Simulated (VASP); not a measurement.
# SiC (P6_3mc) in VASP: single point with PBE

Aim: the single point of SiC with PBE.

Everything below comes from runs of VASP 6.6.1. Logs are shortened: lines on timing, memory, paths and dates and some standing lists are left out, and cuts for length are marked.

## 1. The cell of the first run

The structure is hexagonal, space group P6_3mc (No. 186). Conventional cell: a = 3.076 Å, b = 3.076 Å, c = 10.071 Å, α = 90.00°, β = 90.00°, γ = 120.00°. Within 2.5 Å of Si (site symmetry 3m) lie 4 C at 1.88 to 1.89 Å. Within 2.5 Å of Si (site symmetry 3m) lie 4 C at 1.88 to 1.89 Å. C (site symmetry 3m) has 4 Si at 1.88 to 1.89 Å within 2.5 Å. C (site symmetry 3m) has 4 Si at 1.88 to 1.89 Å within 2.5 Å.

## 2. Single point, PBE

INCAR

```
SYSTEM = SiC
ALGO = Normal
EDIFF = 1E-6
ENCUT = 600
GGA = PE
GGA_COMPAT = .FALSE.
ISIF = 2
ISMEAR = 0
LASPH = .TRUE.
LCHARG = .FALSE.
LREAL = .FALSE.
LWAVE = .FALSE.
NBANDS = 26
NELM = 120
PREC = Accurate
SIGMA = 0.01
```

KPOINTS

```
k-points
0
G
  8 8 3
  0 0 0
```

POSCAR

```
SiC
1.0
    3.0756940000      0.0000000000      0.0000000000
   -1.5378470000      2.6636290000      0.0000000000
    0.0000000000      0.0000000000     10.0706460000
Si C
4 4
Direct
    0.6666666667      0.3333333333      0.9378420000
    0.3333333333      0.6666666667      0.4378420000
    0.0000000000      0.0000000000      0.6878940000
    0.0000000000      0.0000000000      0.1878940000
    0.6666666667      0.3333333333      0.7498030000
    0.3333333333      0.6666666667      0.2498030000
    0.0000000000      0.0000000000      0.5004600000
    0.0000000000      0.0000000000      0.0004600000
```

Potentials or basis: VASP PAW PBE potentials, release 64 (Si, C).

On the command line:

```sh
$ cat potpaw_PBE.64/Si/POTCAR potpaw_PBE.64/C/POTCAR > POTCAR
$ mpirun -np 1 vasp_std > vasp.out
```

OUTCAR:

```text
SYSTEM = SiC
   EDIFF = 1E-6
   ENCUT = 600
   GGA = PE
   ISIF = 2
   ISMEAR = 0
   LASPH = .TRUE.
   LREAL = .FALSE.
   NELM = 120
   PREC = Accurate

 ion  position               nearest neighbor table
   1  0.667  0.333  0.938-   8 1.88   8 1.88   8 1.88   5 1.89   3 3.08   3 3.08   3 3.08   4 3.08
                             4 3.08   4 3.08
   2  0.333  0.667  0.438-   7 1.88   7 1.88   7 1.88   6 1.89   4 3.08   4 3.08   4 3.08   3 3.08
                             3 3.08   3 3.08
   3  0.000  0.000  0.688-   5 1.88   5 1.88   5 1.88   7 1.89   1 3.08   1 3.08   1 3.08   2 3.08
                             2 3.08   2 3.08
   4  0.000  0.000  0.188-   6 1.88   6 1.88   6 1.88   8 1.89   2 3.08   2 3.08   2 3.08   1 3.08
                             1 3.08   1 3.08
   5  0.667  0.333  0.750-   3 1.88   3 1.88   3 1.88   1 1.89
   6  0.333  0.667  0.250-   4 1.88   4 1.88   4 1.88   2 1.89
   7  0.000  0.000  0.500-   2 1.88   2 1.88   2 1.88   3 1.89
   8  0.000  0.000  0.000-   1 1.88   1 1.88   1 1.88   4 1.89

  LATTYP: Found a hexagonal cell.
 ALAT       =     3.0756940000
 C/A-ratio  =     3.2742678563

  Lattice vectors:

 A1 = (   3.0756940000,   0.0000000000,   0.0000000000)
 A2 = (  -1.5378470000,   2.6636290000,   0.0000000000)
 A3 = (   0.0000000000,   0.0000000000,  10.0706460000)

Analysis of symmetry for initial positions (statically):
=====================================================================
 Subroutine PRICEL returns:
 Original cell was already a primitive cell.

 Routine SETGRP: Setting up the symmetry group for a
 hexagonal supercell.

 Subroutine GETGRP returns: Found 12 space group operations
 (whereof  6 operations were pure point group operations)
 out of a pool of 24 trial point group operations.

The static configuration has the point symmetry C_3v.
 The point group associated with its full space group is C_6v.

Analysis of symmetry for dynamics (positions and initial velocities):
=====================================================================
 Subroutine PRICEL returns:
 Original cell was already a primitive cell.

 Routine SETGRP: Setting up the symmetry group for a
 hexagonal supercell.

 Subroutine GETGRP returns: Found 12 space group operations
 (whereof  6 operations were pure point group operations)
 out of a pool of 24 trial point group operations.

[... 111 lines left out ...]
   NSW    =      0    number of steps for IOM
   IBRION =     -1    ionic relax: 0-MD 1-quasi-New 2-CG
   NFREE  =      0    steps in history (QN), initial steepest desc. (CG)
   ISIF   =      2    stress and relaxation
   ISYM   =      2    0-nonsym 1-usesym 2-fastsym
   POTIM  = 0.5000    time-step for ionic-motion
   TEBEG  =    0.0;   TEEND  =   0.0 temperature during run
   PSTRESS=    0.0 pullay stress
   NELECT =      32.0000    total number of electrons
   NUPDOWN=      -1.0000    fix difference up-down
   EMIN   =  10.00;   EMAX   =-10.00  energy-range for DOS
   EFERMI =   0.00;   METHOD = LEGACY
   ISMEAR =     0;   SIGMA  =   0.01  broadening in eV -4-tet -1-fermi 0-gaus
   EFERMI_NEDOS =   21; number of points for ismear=-14 and -15
   IALGO  =     38    algorithm
   IMIX   =      4    mixing-type and parameters
     AMIX     =   0.40;   BMIX     =  1.00
     AMIX_MAG =   1.60;   BMIX_MAG =  1.00
  volume/ion in A,a.u.               =      10.31        69.60
  Fermi-wavevector in a.u.,A,eV,Ry     =   1.193897  2.256138 19.393600  1.425389
  Thomas-Fermi vector in A             =   2.329900
   LORBIT       =      0    0 simple, 1 ext, 2 COOP (PROOUT), +10 PAW based schemes
   GGA     = PE    functional components
   LHFCALC =     F    Hartree Fock is set to
   AEXX    =    0.0000 exact exchange contribution
   IVDW    =     0    specifies the selected vdW correction
   LEPSILON=     F    determine dielectric tensor
   LRPA    =     F    only Hartree local field effects (RPA)
 non-spin polarized calculation
 Gauss-broadening in eV      SIGMA  =   0.01
  energy-cutoff  :      600.00
  volume of cell :       82.50
 maximum number of plane-waves:      2771
 NGX is ok and might be reduce to    28

 number of electron      32.0000001 magnetization

 Free energy of the ion-electron system (eV)
  ---------------------------------------------------
  ext. energy  EPLUGINS =         0.00000000
  ---------------------------------------------------
  free energy    TOTEN  =       -60.23459815 eV

  energy without entropy =      -60.23459815  energy(sigma->0) =      -60.23459815

 E-fermi :   8.2535     XC(G=0): -11.3671

 val. band max:        8.2105815010   @ k =   0.0000   0.0000   0.0000
 cond. band min:      10.4361881473   @ k =   0.5000  -0.0000   0.0000
 fundamental gap:      2.2256066462
 Fermi energy:         8.2534897190

 k-point     1 :       0.0000    0.0000    0.0000
  band No.  band energies     occupation
      1      -7.2956      2.00000
      2      -6.1158      2.00000
      3      -6.0791      2.00000
      4      -3.7191      2.00000
      5      -0.4173      2.00000
      6       3.8230      2.00000
[... 569 lines left out ...]
     25      17.4801      0.00000
     26      18.1210      0.00000

------------------------ aborting loop because EDIFF is reached ----------------------------------------

  FORCE on cell =-STRESS in cart. coord.  units (eV):
  Direction    XX          YY          ZZ          XY          YZ          ZX
  --------------------------------------------------------------------------------------
  -------------------------------------------------------------------------------------
  Total        1.9437807      1.9437805      1.8661053      0.0000000      0.0000000      0.0000000
  in kB       37.7471053     37.7471014     36.2386940      0.0000000      0.0000000      0.0000000
  external PRESSURE =      37.2443003 kB  Pullay stress =       0.0000000 kB

 VOLUME and BASIS-vectors are now :
 -----------------------------------------------------------------------------
  energy-cutoff  :      600.00
  volume of cell :       82.50
      direct lattice vectors                 reciprocal lattice vectors
     3.075694000  0.000000000  0.000000000     0.325129873  0.187713830  0.000000000
    -1.537847000  2.663629000  0.000000000     0.000000000  0.375427659  0.000000000
     0.000000000  0.000000000 10.070646000     0.000000000  0.000000000  0.099298496

 POSITION                                       TOTAL-FORCE (eV/Angst)
 -----------------------------------------------------------------------------------
      1.53785      0.88788      9.44467        -0.000000     -0.000000     -0.004292
     -0.00000      1.77575      4.40935         0.000000      0.000000     -0.004292
      0.00000      0.00000      6.92754        -0.000000     -0.000000      0.002758
      0.00000      0.00000      1.89221         0.000000      0.000000      0.002758
      1.53785      0.88788      7.55100         0.000000     -0.000000      0.004515
     -0.00000      1.77575      2.51568         0.000000      0.000000      0.004515
      0.00000      0.00000      5.03996        -0.000000     -0.000000     -0.002981
      0.00000      0.00000      0.00463        -0.000000      0.000000     -0.002981
 -----------------------------------------------------------------------------------
    total drift:                                0.000000      0.000000      0.000047

  FREE ENERGIE OF THE ION-ELECTRON SYSTEM (eV)
  ---------------------------------------------------
  free  energy   TOTEN  =       -60.2345981454 eV

  energy  without entropy=      -60.2345981454  energy(sigma->0) =      -60.23459815
```

OSZICAR:

```text
N       E                     dE             d eps       ncg     rms          rms(c)
DAV:   1     0.798521109511E+02    0.79852E+02   -0.15854E+04  1040   0.125E+03
DAV:   2    -0.599577942824E+02   -0.13981E+03   -0.12890E+03  1388   0.199E+02
DAV:   3    -0.675869285939E+02   -0.76291E+01   -0.75674E+01  1410   0.431E+01
DAV:   4    -0.676869780380E+02   -0.10005E+00   -0.99898E-01  1384   0.576E+00
DAV:   5    -0.676886832522E+02   -0.17052E-02   -0.17042E-02  1384   0.722E-01    0.177E+01
DAV:   6    -0.604288622394E+02    0.72598E+01   -0.19316E+01  1324   0.193E+01    0.797E+00
DAV:   7    -0.602686970269E+02    0.16017E+00   -0.22355E+00  1448   0.665E+00    0.340E+00
DAV:   8    -0.602372340575E+02    0.31463E-01   -0.12165E-01  1268   0.166E+00    0.103E+00
DAV:   9    -0.602340125799E+02    0.32215E-02   -0.18494E-02  1352   0.730E-01    0.161E-01
DAV:  10    -0.602345071991E+02   -0.49462E-03   -0.14905E-03  1328   0.191E-01    0.790E-02
DAV:  11    -0.602345952477E+02   -0.88049E-04   -0.19620E-04  1228   0.870E-02    0.165E-02
DAV:  12    -0.602345972220E+02   -0.19743E-05   -0.84305E-06  1330   0.154E-02    0.621E-03
DAV:  13    -0.602345981454E+02   -0.92332E-06   -0.60595E-07   914   0.433E-03
   1 F= -.60234598E+02 E0= -.60234598E+02  d E =-.593283E-12
```

It took 70 s on 1 thread of Intel Xeon (Emerald Rapids), shared host; peak memory 0.24 GiB.

What came out:

| Property | Result |
| --- | --- |
| Free energy | -60.2346 eV |
| Pressure | 3.7 GPa |
| Largest force | 0.005 eV/Å |
| Band gap on the k mesh | 2.23 eV (least direct gap 3.35 eV) |

Forces on the atoms (eV/Å):
```
Si   0.000  0.000 -0.004
Si   0.000  0.000 -0.004
Si   0.000  0.000  0.003
Si   0.000  0.000  0.003
C    0.000  0.000  0.005
C    0.000  0.000  0.005
C    0.000  0.000 -0.003
C    0.000  0.000 -0.003
```

Caveat: the cell stands under pressure. A k mesh can miss the band edges.
